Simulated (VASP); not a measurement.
Runs of VASP 6.6.1 on Ca2SeO. The structure is that of space group P4/mmm (No. 123), or close to it. The cells are those of the table. 

```tsv
level	cell	smearing	gap on the mesh (eV)	pressure (GPa)
r2SCAN	a = 3.839, b = 3.839, c = 5.494 Å, 4 atoms	gaussian 0.01 eV	(c)	(a)
PBE	a = 3.819, b = 3.883, c = 5.494 Å, 4 atoms	fermi-dirac 0.02 eV	1.98	2.4
PBE	a = 3.839, b = 3.839, c = 5.494 Å, 4 atoms	fermi-dirac 0.02 eV	(b)	2.9
r2SCAN	a = 3.819, b = 3.883, c = 5.494 Å, 4 atoms	gaussian 0.01 eV	2.45	1.5
```

Alike in all rows: task single point; potentials or basis VASP PAW PBE potentials, release 64 (O, Ca_sv, Se); no spin polarisation; k mesh 6 × 6 × 6; cutoff (eV) 520.

**Question.** Estimate the missing entries.

**Answer.** (a) 2.0; (b) 2.01; (c) 2.48.

Caveats: the PAW data sets were made with another functional, which shifts forces and pressure a little (at least some runs).

A k mesh can miss the band edges, and the runs leave out spin-orbit coupling on Se.

Time and hardware: 4 timed runs behind this (inputs of 4 atoms) needed 1.8 to 7 min of wall time each, on one MPI rank of Intel Xeon Platinum 8259CL (Skylake/Cascade Lake). The hosts were shared with other jobs.
